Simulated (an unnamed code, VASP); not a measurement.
## Al2Ru: VASP beside the unnamed code

INCAR

```
  ALGO = Fast
  EDIFF = 1E-6
  ENCUT = 520
  GGA = PS
  ISIF = 2
  ISMEAR = 0
  LASPH = True
  LCHARG = False
  LREAL = False
  LWAVE = False
  NBANDS = 17
  NELM = 60
  PREC = Accurate
  SIGMA = 0.1
```

File KPOINTS:

```
k-points
0
Gamma
  18 18 18
```

Contents of POSCAR:

```
Al2Ru
1.0
   -1.5606788816      1.5606788816      4.2115520757
    1.5606788816     -1.5606788816      4.2115520757
    1.5606788816      1.5606788816     -4.2115520757
Al Ru
2 1
Direct
    0.6590760825      0.6590760825      0.0000000000
    0.3409239175      0.3409239175      0.0000000000
    0.0000000000      0.0000000000      0.0000000000
```

Input for the unnamed code:

```yaml
crystal:
  lattice:
    - [-1.5606788815, 1.5606788815, 4.2115520768]
    - [1.5606788815, -1.5606788815, 4.2115520768]
    - [1.5606788815, 1.5606788815, -4.2115520768]
  atoms:
    - { symbol: Al, position: [0.6590760825, 0.6590760825, 0.0] }
    - { symbol: Al, position: [0.3409239175, 0.3409239175, 0.0] }
    - { symbol: Ru, position: [0.0, 0.0, 0.0] }
basis:
  ecutwfc: 420
kpoints:
  mp_grid: { grid: [18, 18, 18] }
  band_path:
    path:
      - [[0.0, 0.0, 0.0], [0.0, 0.0, 0.5], [0.25, 0.25, 0.25], [0.0, 0.5, 0.0], [0.0, 0.0, 0.0], [0.5, 0.5, -0.5], [0.28433071, 0.71566929, -0.28433071]]
      - [[-0.28433071, 0.28433071, 0.28433071], [0.0, 0.0, 0.0]]
      - [[0.0, 0.0, 0.5], [-0.06866142, 0.06866142, 0.5]]
      - [[0.5, 0.5, -0.06866142], [0.5, 0.5, -0.5]]
    npoints: 14
hamiltonian:
  xc: pbesol
scf:
  occupations: { method: gaussian, width: 0.1 }
  n_extra_bands: 7
output:
  forces: true
  stress: true
  eigenvalues: true
  populations: true
  dos: { projected: true, de: 0.02, nscf_kmesh: { grid: [27, 27, 27] } }
  bader: true
  write_density: true
  write_potential: true
  elf: true
  volumetric_format: npy
```

Alike in both runs: task single point; functional PBEsol; k mesh 18 × 18 × 18; occupations gaussian, width 0.1 eV; no spin polarisation.

```csv
,VASP,unnamed code
version,VASP 6.6.1,unnamed code
potentials or method,"VASP PAW PBE potentials, release 64 (Al, Ru_pv)","scalar-relativistic, plane waves, PAW"
plane-wave cutoff (eV),520,420
valence electrons in the cell,20,22
```

```csv
,VASP,unnamed code,unnamed code less VASP
gap on the k mesh at the Fermi level (eV),none,none,-
pressure (GPa),0.1,0.0,-0.08
```

VASP's potentials were made for PBE, not for PBEsol. A gap of «none» marks a metal or a gap that the smearing closes. VASP's potentials hold 20 valence electrons a cell and the unnamed code's 22, so a difference there can come from the potentials and not from the codes.

Time and hardware:

- unnamed code: 52 s of wall time on 1 thread of an Intel Xeon 6975P-C (Granite Rapids), started by `dft run input.yaml --threads 1 --pin off --max-ram 2560MiB --backend cpu --events-out ev --progress --plain --runs-dir out`.

Each time is that of a single run on a host shared with other jobs, which can slow it. A run may also have computed things that aren't shown. The unnamed code was a development build. These times show the scale of the cost.
